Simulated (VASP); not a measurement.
# Cr (Im-3m) in VASP: further runs

The runs below take Cr through relaxation of cell and atoms, single point, with PBE.

Program: VASP 6.6.1. These are calculated values, not measurements. Logs are shortened: lines on timing, memory, paths and dates and some standing lists are left out, and cuts for length are marked.

### 1 The cell of the first run

Symmetry: Im-3m, No. 229, cubic system. Conventional cell: a = 2.850 Å, b = 2.850 Å, c = 2.850 Å, α = 90.00°, β = 90.00°, γ = 90.00°. Cr (site symmetry m-3m) has 14 Cr at 2.47 to 2.85 Å within 3.3 Å.

### 2 Relaxation of cell and atoms, PBE

The input, INCAR:

```
ALGO     = Normal         # electronic algorithm
EDIFF    = 1E-7           # SCF threshold, eV
EDIFFG   = -0.005         # ionic threshold
ENCUT    = 600            # plane-wave cutoff, eV
GGA      = PE             # functional
IBRION   = 2              # ionic algorithm
ISIF     = 3              # what is computed and relaxed
ISMEAR   = 0              # smearing method
LASPH    = T              # aspherical terms in the spheres
LCHARG   = F              # write CHGCAR
LREAL    = F              # projectors in reciprocal space
LWAVE    = F              # write WAVECAR
NELM     = 100            # most SCF steps
NSW      = 100            # ionic steps
PREC     = Accurate       # precision mode
SIGMA    = 0.1            # smearing width, eV
```

The input, KPOINTS:

```
k-points
0
Gamma
  20 20 20
```

The input, POSCAR:

```
Cr
1.0
   -1.4248462202      1.4248462202      1.4248462202
    1.4248462202     -1.4248462202      1.4248462202
    1.4248462202      1.4248462202     -1.4248462202
Cr
1
Direct
    0.0000000000      0.0000000000      0.0000000000
```

Potentials or basis: VASP PAW PBE potentials, release 64 (Cr_pv).

Launch:

```console
> cat potpaw_PBE.64/Cr_pv/POTCAR > POTCAR
> mpirun -np 1 vasp_std > vasp.out
```

OUTCAR:

```text
EDIFF = 1E-7
   EDIFFG = -0.005
   ENCUT = 600
   GGA = PE
   IBRION = 2
   ISIF = 3
   ISMEAR = 0
   LASPH = T
   LREAL = F
   NELM = 100
   NSW = 100
   PREC = Accurate

 ion  position               nearest neighbor table
   1  0.000  0.000  0.000-

  LATTYP: Found a body centered cubic cell.
 ALAT       =     2.8496924404

  Lattice vectors:

 A1 = (  -1.4248462202,   1.4248462202,   1.4248462202)
 A2 = (   1.4248462202,  -1.4248462202,   1.4248462202)
 A3 = (   1.4248462202,   1.4248462202,  -1.4248462202)

Analysis of symmetry for initial positions (statically):
=====================================================================
 Subroutine PRICEL returns:
 Original cell was already a primitive cell.

 Routine SETGRP: Setting up the symmetry group for a
 body centered cubic supercell.

 Subroutine GETGRP returns: Found 48 space group operations
 (whereof 48 operations were pure point group operations)
 out of a pool of 48 trial point group operations.

The static configuration has the point symmetry O_h .

Analysis of symmetry for dynamics (positions and initial velocities):
=====================================================================
 Subroutine PRICEL returns:
 Original cell was already a primitive cell.

 Routine SETGRP: Setting up the symmetry group for a
 body centered cubic supercell.

 Subroutine GETGRP returns: Found 48 space group operations
 (whereof 48 operations were pure point group operations)
 out of a pool of 48 trial point group operations.

The dynamic configuration has the point symmetry O_h .

 Subroutine INISYM returns: Found 48 space group operations
 (whereof 48 operations are pure point group operations),
 and found     1 'primitive' translations

----------------------------------------------------------------------------------------

                                     Primitive cell

  volume of cell :      11.5708

  direct lattice vectors                    reciprocal lattice vectors
    -1.424846220  1.424846220  1.424846220     0.000000000  0.350915062  0.350915062
     1.424846220 -1.424846220  1.424846220     0.350915062  0.000000000  0.350915062
     1.424846220  1.424846220 -1.424846220     0.350915062  0.350915062  0.000000000

  length of vectors
     2.467906046  2.467906046  2.467906046     0.496268840  0.496268840  0.496268840

  position of ions in fractional coordinates (direct lattice)
     0.000000000  0.000000000  0.000000000

  ion indices of the primitive-cell ions
   primitive index   ion index
                 1           1

----------------------------------------------------------------------------------------

 KPOINTS: k-points

Automatic generation of k-mesh.
 Grid dimensions read from file:
 generate k-points for:   20   20   20

 Generating k-lattice:

  Cartesian coordinates                     Fractional coordinates (reciprocal lattice)
     0.000000000  0.017545753  0.017545753     0.050000000  0.000000000  0.000000000
     0.017545753  0.000000000  0.017545753     0.000000000  0.050000000  0.000000000
     0.017545753  0.017545753  0.000000000     0.000000000  0.000000000  0.050000000

  Length of vectors
     0.024813442  0.024813442  0.024813442

  Shift w.r.t. Gamma in fractional coordinates (k-lattice)
     0.000000000  0.000000000  0.000000000

 Subroutine IBZKPT returns following result:
 ===========================================

 Found    256 irreducible k-points:

 Following reciprocal coordinates:
            Coordinates               Weight
  0.000000  0.000000  0.000000      1.000000
  0.050000  0.000000  0.000000     12.000000
  0.100000  0.000000  0.000000     12.000000
  0.150000  0.000000  0.000000     12.000000
  0.200000  0.000000  0.000000     12.000000
  0.250000  0.000000  0.000000     12.000000
[... 16 lines left out ...]
  0.200000  0.100000  0.000000     48.000000
  0.250000  0.100000  0.000000     48.000000
 [... further k-points ...]
   k-points           NKPTS =    256   k-points in BZ     NKDIM =    256   number of bands    NBANDS=     10
   number of dos      NEDOS =    301   number of ions     NIONS =      1
   total plane-waves  NPLWV =   8000
   dimension x,y,z NGX =    20 NGY =   20 NGZ =   20
   dimension x,y,z NGXF=    40 NGYF=   40 NGZF=   40
   ions per type =               1
   NGX,Y,Z   is equivalent  to a cutoff of  13.47, 13.47, 13.47 a.u.
   NGXF,Y,Z  is equivalent  to a cutoff of  26.95, 26.95, 26.95 a.u.
 SYSTEM =  unknown system
   PREC   = accura    normal or accurate (medium, high low for compatibility)
   ISTART =      0    job   : 0-new  1-cont  2-samecut
   ICHARG =      2    charge: 1-file 2-atom 10-const
   ISPIN  =      1    spin polarized calculation?
   LNONCOLLINEAR =      F non collinear calculations
   LSORBIT =      F    spin-orbit coupling
   LASPH  =      T    aspherical Exc in radial PAW
   ENCUT  =  600.0 eV  44.10 Ry    6.64 a.u.   4.93  4.93  4.93*2*pi/ulx,y,z
   NELM   =    100;   NELMIN=  2; NELMDL= -5     # of ELM steps
   EDIFF  = 0.1E-06   stopping-criterion for ELM
   LREAL  =      F    real-space projection
   EDIFFG = -.5E-02   stopping-criterion for IOM
   NSW    =    100    number of steps for IOM
   IBRION =      2    ionic relax: 0-MD 1-quasi-New 2-CG
   NFREE  =      1    steps in history (QN), initial steepest desc. (CG)
   ISIF   =      3    stress and relaxation
   ISYM   =      2    0-nonsym 1-usesym 2-fastsym
   POTIM  = 0.5000    time-step for ionic-motion
   TEBEG  =    0.0;   TEEND  =   0.0 temperature during run
   PSTRESS=    0.0 pullay stress
   NELECT =      12.0000    total number of electrons
   NUPDOWN=      -1.0000    fix difference up-down
   EMIN   =  10.00;   EMAX   =-10.00  energy-range for DOS
   EFERMI =   0.00;   METHOD = LEGACY
   ISMEAR =     0;   SIGMA  =   0.10  broadening in eV -4-tet -1-fermi 0-gaus
   EFERMI_NEDOS =   21; number of points for ismear=-14 and -15
   IALGO  =     38    algorithm
   IMIX   =      4    mixing-type and parameters
     AMIX     =   0.40;   BMIX     =  1.00
     AMIX_MAG =   1.60;   BMIX_MAG =  1.00
  volume/ion in A,a.u.               =      11.57        78.08
  Fermi-wavevector in a.u.,A,eV,Ry     =   1.657094  3.131454 37.361080  2.745962
  Thomas-Fermi vector in A             =   2.744906
   LORBIT       =      0    0 simple, 1 ext, 2 COOP (PROOUT), +10 PAW based schemes
   GGA     = PE    functional components
   LHFCALC =     F    Hartree Fock is set to
   AEXX    =    0.0000 exact exchange contribution
   IVDW    =     0    specifies the selected vdW correction
   LEPSILON=     F    determine dielectric tensor
   LRPA    =     F    only Hartree local field effects (RPA)
 conjugate gradient relaxation of ions
 non-spin polarized calculation
 Gauss-broadening in eV      SIGMA  =   0.10
  energy-cutoff  :      600.00
  volume of cell :       11.57
 maximum number of plane-waves:       402
   NGX =  9   NGY =  9   NGZ =  9

--------------------------------------- Ionic step        1  -------------------------------------------

 number of electron      11.9999995 magnetization

 Free energy of the ion-electron system (eV)
  ---------------------------------------------------
  ext. energy  EPLUGINS =         0.00000000
  ---------------------------------------------------
  free energy    TOTEN  =        -9.51844711 eV

  energy without entropy =       -9.51499629  energy(sigma->0) =       -9.51672170

------------------------ aborting loop because EDIFF is reached ----------------------------------------

  FORCE on cell =-STRESS in cart. coord.  units (eV):
  Direction    XX          YY          ZZ          XY          YZ          ZX
  --------------------------------------------------------------------------------------
  -------------------------------------------------------------------------------------
  Total       -0.0773190     -0.0773190     -0.0773190      0.0000000      0.0000000      0.0000000
  in kB      -10.7061427    -10.7061427    -10.7061427      0.0000000      0.0000000      0.0000000
  external PRESSURE =     -10.7061427 kB  Pullay stress =       0.0000000 kB

 VOLUME and BASIS-vectors are now :
 -----------------------------------------------------------------------------
  energy-cutoff  :      600.00
  volume of cell :       11.57
      direct lattice vectors                 reciprocal lattice vectors
    -1.424846220  1.424846220  1.424846220     0.000000000  0.350915062  0.350915062
     1.424846220 -1.424846220  1.424846220     0.350915062  0.000000000  0.350915062
     1.424846220  1.424846220 -1.424846220     0.350915062  0.350915062  0.000000000
[... 36 lines left out ...]
 POSITION                                       TOTAL-FORCE (eV/Angst)
 -----------------------------------------------------------------------------------
      0.00000      0.00000      0.00000        -0.000000      0.000000      0.000000
 -----------------------------------------------------------------------------------
    total drift:                                0.000000     -0.000000      0.000000

  FREE ENERGIE OF THE ION-ELECTRON SYSTEM (eV)
  ---------------------------------------------------
  free  energy   TOTEN  =        -9.5181291767 eV

  energy  without entropy=       -9.5147362354  energy(sigma->0) =       -9.51643271

--------------------------------------- Ionic step        3  -------------------------------------------

 number of electron      11.9999996 magnetization

 Free energy of the ion-electron system (eV)
  ---------------------------------------------------
  ext. energy  EPLUGINS =         0.00000000
  ---------------------------------------------------
  free energy    TOTEN  =        -9.51860266 eV

  energy without entropy =       -9.51517319  energy(sigma->0) =       -9.51688792

 E-fermi :  11.0244     XC(G=0): -13.6874

 val. band max:       11.0198640455   @ k =   0.4500   0.1000   0.0000
 cond. band min:      11.0335428724   @ k =  -0.1500   0.2000   0.1000
 fundamental gap:      0.0136788269
 Fermi energy:        11.0243925076

 k-point     1 :       0.0000    0.0000    0.0000
  band No.  band energies     occupation
      1     -31.7169      2.00000
      2     -31.7169      2.00000
      3     -31.7169      2.00000
      4       3.1407      2.00000
      5      10.0921      2.00000
      6      10.0921      2.00000
      7      10.0921      2.00000
      8      12.1521      0.00000
      9      12.1521      0.00000
     10      18.1156      0.00000

 k-point     2 :       0.0500    0.0000    0.0000
  band No.  band energies     occupation
      1     -31.7406      2.00000
      2     -31.7241      2.00000
      3     -31.7171      2.00000
      4       3.2511      2.00000
      5      10.0492      2.00000
      6      10.0855      2.00000
      7      10.1669      2.00000
      8      12.1030      0.00000
      9      12.1550      0.00000
     10      18.1156      0.00000
[... 274 lines left out ...]
 k-point    24 :       0.2500    0.1000    0.0000
  band No.  band energies     occupation
      1     -32.3395      2.00000
      2     -31.9177      2.00000
      3     -31.7519      2.00000
      4       6.3338      2.00000
      5       9.0406      2.00000
      6       9.5638      2.00000
      7      11.7750      0.00000
      8      12.4316      0.00000
      9      12.7686      0.00000
     10      18.1145      0.00000

 [... further k-points ...]
[... 5 lines left out ...]
  --------------------------------------------------------------------------------------
  -------------------------------------------------------------------------------------
  Total        0.0004955      0.0004955      0.0004955     -0.0000000      0.0000000     -0.0000000
  in kB        0.0688953      0.0688953      0.0688953     -0.0000000      0.0000000     -0.0000000
  external PRESSURE =       0.0688953 kB  Pullay stress =       0.0000000 kB

 VOLUME and BASIS-vectors are now :
 -----------------------------------------------------------------------------
  energy-cutoff  :      600.00
  volume of cell :       11.52
      direct lattice vectors                 reciprocal lattice vectors
    -1.422908047  1.422908047  1.422908047     0.000000000  0.351393051  0.351393051
     1.422908047 -1.422908047  1.422908047     0.351393051  0.000000000  0.351393051
     1.422908047  1.422908047 -1.422908047     0.351393051  0.351393051  0.000000000

 POSITION                                       TOTAL-FORCE (eV/Angst)
 -----------------------------------------------------------------------------------
      0.00000      0.00000      0.00000        -0.000000      0.000000      0.000000
 -----------------------------------------------------------------------------------
    total drift:                                0.000000      0.000000      0.000000

  FREE ENERGIE OF THE ION-ELECTRON SYSTEM (eV)
  ---------------------------------------------------
  free  energy   TOTEN  =        -9.5186026554 eV

  energy  without entropy=       -9.5151731923  energy(sigma->0) =       -9.51688792

 reached required accuracy - stopping structural energy minimisation
```

It took 48 s on 1 thread of Intel Xeon 6975P-C, shared host; peak memory 0.16 GiB.

What came out:

```yaml
Free_energy: -9.5186 eV
Relaxed_volume: 11.52 Å³/atom
Relaxed_cell: a = 2.465 Å, b = 2.465 Å, c = 2.465 Å, α = 109.47°, β = 109.47°, γ = 109.47°
Space_group_after_relaxing_to_0.05_Å: Im-3m (No. 229)
Energy_gained_by_relaxing: 0.2 meV/atom
Ionic_steps: 3
Pressure_after_relaxing: 0.0 GPa
Band_gap_on_the_k_mesh: zero (band 6 reaches 13.46 eV, above the bottom of band 7 at 10.09 eV)
```

The path:
| step | energy change (eV) | largest force (eV/Å) | pressure (GPa) | volume (Å³) |
| --- | --- | --- | --- | --- |
| 1 | 0.0000 | 0.0000 | -1.07 | 11.57 |
| 2 | 0.0003 | 0.0000 | 1.87 | 11.44 |
| 3 | -0.0002 | 0.0000 | 0.01 | 11.52 |

Final structure:
```cif
data_structure
_symmetry_space_group_name_H-M 'P 1'
_symmetry_Int_Tables_number 1
_cell_length_a 2.4645
_cell_length_b 2.4645
_cell_length_c 2.4645
_cell_angle_alpha 109.471
_cell_angle_beta 109.471
_cell_angle_gamma 109.471
_cell_volume 11.52
loop_
_atom_site_label
_atom_site_type_symbol
_atom_site_fract_x
_atom_site_fract_y
_atom_site_fract_z
_atom_site_occupancy
Cr1 Cr 0.00000 0.00000 0.00000 1
```

Caveat: the run has no spin polarisation. Spin polarisation is off, so any magnetic state and its effect on volume and gap are missing.

### 3 Single point, PBE, collinear spin, ferromagnetic start

This run uses another cell than the first one, of 11.99 Å³/atom, 1.036 times its volume.

The input, INCAR:

```
PREC = Accurate ; ENCUT = 500
EDIFF = 1E-6 ; ISMEAR = 0
SIGMA = 0.1 ; LREAL = F
LASPH = T ; NELM = 200
ALGO = Normal ; ISIF = 2
LWAVE = F ; LCHARG = F
ISPIN = 2 ; MAGMOM = 3
LORBIT = 11 ; LMAXMIX = 4
GGA = PE ; NBANDS = 16
GGA_COMPAT = F
```

The input, KPOINTS:

```
Automatic mesh
0
Gamma
  8 8 8
```

The input, POSCAR:

```
Cr
1.0
   -1.4419500000      1.4419500000      1.4419500000
    1.4419500000     -1.4419500000      1.4419500000
    1.4419500000      1.4419500000     -1.4419500000
Cr
1
Direct
    0.0000000000      0.0000000000      0.0000000000
```

Potentials or basis: VASP PAW PBE potentials, release 64 (Cr_pv).

Launch:

```console
> cat potpaw_PBE.64/Cr_pv/POTCAR > POTCAR
> mpirun -np 1 vasp_std > vasp.out
```

Run time: 8.4 s. Hardware: 1 thread of Intel Xeon 6975P-C, shared host; peak memory 0.12 GiB.

The run converged. Its results:

```
Free energy                                           : -9.5017 eV
Pressure                                              : -9.1 GPa
Band gap on the k mesh                                : zero (filled and empty bands overlap)
Net moment                                            : 0.00 μB per cell
Valence electrons inside the program's atomic spheres : Cr 10.97
```

Levels at points of the mesh, in eV from the Fermi level:
Spin up:
```csv
k point,band 2,band 3,band 4,band 5,band 6,band 7,band 8,band 9,band 10,band 11
"(0.00, 0.00, 0.00)",-42.64,-42.64,-7.54,-0.72,-0.72,-0.72,1.24,1.24,7.21,22.19
"(0.50, 0.00, 0.00)",-42.89,-42.64,-4.08,-2.18,1.20,1.23,1.55,2.83,7.20,9.64
"(0.50, 0.50, 0.50)",-43.20,-43.20,-3.92,-3.92,2.46,2.46,2.46,7.21,10.45,10.45
```
Spin down:
```csv
k point,band 3,band 4,band 5,band 6,band 7,band 8,band 9,band 10
"(0.00, 0.00, 0.00)",-42.64,-7.54,-0.72,-0.72,-0.72,1.24,1.24,7.21
"(0.50, 0.00, 0.00)",-42.64,-4.08,-2.18,1.20,1.23,1.55,2.83,7.20
"(0.50, 0.50, 0.50)",-43.20,-3.92,-3.92,2.46,2.46,2.46,7.21,10.45
```

Caveat: the k points lie up to 0.39 Å⁻¹ apart; the starting moments collapsed, and a magnetic state may lie lower.

(Continued in part 2 of 2.)
